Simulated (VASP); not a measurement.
# PaS (P-6m2) in VASP: a series of runs

Runs on PaS. Level: PBE+U. Tasks: relaxation of shape and atoms at fixed volume, single point.

Everything below comes from runs of VASP 6.6.1. Logs are shortened: lines on timing, memory, paths and dates and some standing lists are left out, and cuts for length are marked.

## 1. The cell of the first run

Symmetry: P-6m2, No. 187, hexagonal system. Conventional cell: a = 3.718 Å, b = 3.718 Å, c = 3.925 Å, α = 90.00°, β = 90.00°, γ = 120.00°. Pa (site symmetry -6m2) has 6 S at 2.91 Å and 8 Pa at 3.72 to 3.92 Å within 4.0 Å. S (site symmetry -6m2) has 6 Pa at 2.91 Å and 8 S at 3.72 to 3.92 Å within 4.0 Å.

## 2. Relaxation of shape and atoms at fixed volume, PBE+U, collinear spin

INCAR reads:

```
ALGO = Normal
EDIFF = 1E-7
EDIFFG = -0.01
ENCUT = 600
GGA = PE
IBRION = 2
ISIF = 4
ISMEAR = 0
ISPIN = 2
LASPH = True
LCHARG = False
LDAU = True
LDAUJ = 0 0
LDAUL = 3 -1
LDAUPRINT = 1
LDAUTYPE = 2
LDAUU = 3 0
LMAXMIX = 6
LORBIT = 11
LREAL = False
LWAVE = False
MAGMOM = 1.02 0
NELM = 150
NSW = 60
PREC = Accurate
SIGMA = 0.05
```

KPOINTS reads:

```
k-points
0
Gamma
  10 10 8
```

POSCAR reads:

```
PaS
1.0
    3.7178707899      0.0000000000      0.0000000000
   -1.8589353949      3.2197705520      0.0000000000
    0.0000000000      0.0000000000      3.9246225244
Pa S
1 1
Direct
    0.0000000000      0.0000000000     -0.0000002345
    0.6666666667      0.3333333333      0.5000002345
```

Potentials or basis: VASP PAW PBE potentials, release 64 (Pa, S).

Launch:

```bash
cat potpaw_PBE.64/Pa/POTCAR potpaw_PBE.64/S/POTCAR > POTCAR
mpirun -np 1 vasp_std > vasp.out
```

OUTCAR:

```text
EDIFF = 1E-7
   EDIFFG = -0.01
   ENCUT = 600
   GGA = PE
   IBRION = 2
   ISIF = 4
   ISMEAR = 0
   ISPIN = 2
   LASPH = True
   LORBIT = 11
   LREAL = False
   NELM = 150
   NSW = 60
   PREC = Accurate

 ion  position               nearest neighbor table
   1  0.000  0.000  1.000-   2 2.91   2 2.91   2 2.91   2 2.91   2 2.91   2 2.91
   2  0.667  0.333  0.500-   1 2.91   1 2.91   1 2.91   1 2.91   1 2.91   1 2.91

  LATTYP: Found a hexagonal cell.
 ALAT       =     3.7178707899
 C/A-ratio  =     1.0556102528

  Lattice vectors:

 A1 = (   3.7178707899,   0.0000000000,   0.0000000000)
 A2 = (  -1.8589353949,   3.2197705520,   0.0000000000)
 A3 = (   0.0000000000,   0.0000000000,   3.9246225244)

Analysis of symmetry for initial positions (statically):
=====================================================================
 Subroutine PRICEL returns:
 Original cell was already a primitive cell.

 Routine SETGRP: Setting up the symmetry group for a
 hexagonal supercell.

 Subroutine GETGRP returns: Found 12 space group operations
 (whereof 12 operations were pure point group operations)
 out of a pool of 24 trial point group operations.

The static configuration has the point symmetry D_3h.

Analysis of symmetry for dynamics (positions and initial velocities):
=====================================================================
 Subroutine PRICEL returns:
 Original cell was already a primitive cell.

 Routine SETGRP: Setting up the symmetry group for a
 hexagonal supercell.

 Subroutine GETGRP returns: Found 12 space group operations
 (whereof 12 operations were pure point group operations)
 out of a pool of 24 trial point group operations.

The dynamic configuration has the point symmetry D_3h.

Analysis of structural, dynamic, and magnetic symmetry:
=====================================================================
[... 192 lines left out ...]
  o =  0.0974  v = -0.0000  0.0000 -0.0000 -1.0000  0.0000  0.0000  0.0000  0.0000  0.0000  0.0000  0.0000  0.0000  0.0000  0.0000      0.0000  0.0000  0.0000  0.0000  0.0000  0.0000  0.0000  0.0000  0.0000  0.0000  0.0000  0.0000  0.0000  0.0000
  o =  0.0974  v =  0.0000  0.0000  0.0000  0.0000  0.0000  0.0000  0.0000 -0.0000  0.0000 -0.0000 -1.0000 -0.0000  0.0000  0.0000      0.0000  0.0000  0.0000  0.0000  0.0000  0.0000  0.0000  0.0000  0.0000  0.0000  0.0000  0.0000  0.0000  0.0000
  o =  0.1370  v =  0.0000  0.0000  0.0000  0.0000  0.0000  0.0000  0.0000 -1.0000 -0.0000  0.0000  0.0000  0.0000  0.0000 -0.0000      0.0000  0.0000  0.0000  0.0000  0.0000  0.0000  0.0000  0.0000  0.0000  0.0000  0.0000  0.0000  0.0000  0.0000
  o =  0.1370  v = -1.0000 -0.0000  0.0000  0.0000  0.0000  0.0000 -0.0000  0.0000  0.0000  0.0000  0.0000  0.0000  0.0000  0.0000      0.0000  0.0000  0.0000  0.0000  0.0000  0.0000  0.0000  0.0000  0.0000  0.0000  0.0000  0.0000  0.0000  0.0000

 number of electron      19.0000000 magnetization      -0.0005924

 Free energy of the ion-electron system (eV)
  ---------------------------------------------------
  ext. energy  EPLUGINS =         0.00000000
  ---------------------------------------------------
  free energy    TOTEN  =       -14.42368671 eV

  energy without entropy =      -14.42015912  energy(sigma->0) =      -14.42192291

 E-fermi :  10.1394     XC(G=0): -10.9735

 val. band max:       10.1393223194   @ k =   0.5000   0.0000   0.5000
 cond. band min:      10.1621958324   @ k =   0.5000   0.0000   0.3750
 fundamental gap:      0.0228735130
 Fermi energy:        10.1394295560

 spin component 1

 k-point     1 :       0.0000    0.0000    0.0000
  band No.  band energies     occupation
      1     -33.3673      1.00000
      2      -9.6184      1.00000
      3      -9.0991      1.00000
      4      -9.0991      1.00000
      5      -4.5989      1.00000
      6       6.3570      1.00000
      7       6.3570      1.00000
      8       6.4961      1.00000
      9       7.3431      1.00000
     10       9.4045      1.00000
     11      10.6404      0.00000
     12      10.6404      0.00000
[... 793 lines left out ...]
      3      -9.4976      1.00000
      4      -9.4330      1.00000
      5      -3.3142      1.00000
      6       3.8644      1.00000
      7       5.2016      1.00000
      8       6.1545      1.00000
      9       8.5019      1.00000
     10      10.3580      0.00000
     11      10.4335      0.00000
     12      10.6370      0.00000
     13      11.0846      0.00000
     14      11.1441      0.00000

 [... further k-points ...]

------------------------ aborting loop because EDIFF is reached ----------------------------------------

  FORCE on cell =-STRESS in cart. coord.  units (eV):
  Direction    XX          YY          ZZ          XY          YZ          ZX
  --------------------------------------------------------------------------------------
  -------------------------------------------------------------------------------------
  Total       -2.2642352     -2.2642352     -2.2611846     -0.0000000      0.0000000      0.0000000
  in kB      -77.2173716    -77.2173716    -77.1133346     -0.0000000      0.0000000      0.0000000
  external PRESSURE =     -77.1826926 kB  Pullay stress =       0.0000000 kB

 VOLUME and BASIS-vectors are now :
 -----------------------------------------------------------------------------
  energy-cutoff  :      600.00
  volume of cell :       46.98
      direct lattice vectors                 reciprocal lattice vectors
     3.717870790  0.000000000  0.000000000     0.268971155  0.155290569  0.000000000
    -1.858935395  3.219770552  0.000000000     0.000000000  0.310581137  0.000000000
     0.000000000  0.000000000  3.924622524     0.000000000  0.000000000  0.254801575

 POSITION                                       TOTAL-FORCE (eV/Angst)
 -----------------------------------------------------------------------------------
      0.00000      0.00000      3.92462        -0.000000     -0.000000      0.000000
      1.85894      1.07326      1.96231         0.000000      0.000000      0.000000
 -----------------------------------------------------------------------------------
    total drift:                               -0.000000      0.000000      0.000990

  FREE ENERGIE OF THE ION-ELECTRON SYSTEM (eV)
  ---------------------------------------------------
  free  energy   TOTEN  =       -14.4236867087 eV

  energy  without entropy=      -14.4201591166  energy(sigma->0) =      -14.42192291

 reached required accuracy - stopping structural energy minimisation

 total charge

# of ion       s       p       d       f       tot
--------------------------------------------------
    1        2.153   5.899   1.311   1.045  10.408
    2        1.321   2.392   0.000   0.000   3.713
--------------------------------------------------
tot          3.474   8.291   1.311   1.045  14.120

 magnetization (x)

# of ion       s       p       d       f       tot
--------------------------------------------------
    1       -0.000  -0.000  -0.000  -0.000  -0.000
    2        0.000   0.000   0.000   0.000   0.000
--------------------------------------------------
tot         -0.000   0.000  -0.000  -0.000  -0.000
```

CONTCAR:

```text
PaS
   1.00000000000000
     3.7178707899000001    0.0000000000000000    0.0000000000000000
    -1.8589353949000000    3.2197705520000000    0.0000000000000000
     0.0000000000000000    0.0000000000000000    3.9246225244000001
  Pa              S
     1     1
Direct
     0.0000000000000000    0.0000000000000000    0.9999997655000001
     0.6666666667000030    0.3333333332999970    0.5000002344999999

  0.00000000E+00  0.00000000E+00  0.00000000E+00
  0.00000000E+00  0.00000000E+00  0.00000000E+00
```

Wall time 2 min (1 thread of Intel Xeon 6975P-C (Granite Rapids), shared host); peak memory 0.28 GiB.

What came out:

```yaml
Free_energy: -14.4237 eV
Pressure_after_relaxing: -7.7 GPa
Net_moment: 0.00 μB per cell
Valence_electrons_inside_the_program's_atomic_spheres: Pa 10.41; S 3.71
```

Final structure:
```yaml
crystal:
  lattice:
    - [3.71787, 0.00000, 0.00000]
    - [-1.85894, 3.21977, 0.00000]
    - [0.00000, 0.00000, 3.92462]
  atoms:
    - { symbol: Pa, position: [0.00000, 0.00000, 0.00000] }
    - { symbol: S, position: [0.66667, 0.33333, 0.50000] }
```

Eigenvalues of the final occupation matrices:
```tsv
site	spin	trace	eigenvalues
site 1 f	1	0.53	0.03 0.03 0.04 0.09 0.09 0.10 0.14
site 1 f	2	0.53	0.03 0.03 0.04 0.09 0.09 0.10 0.14
```

Caveat: spin-orbit coupling is left out, which moves the levels of the heavy elements.

(Continued in part 2 of 2.)
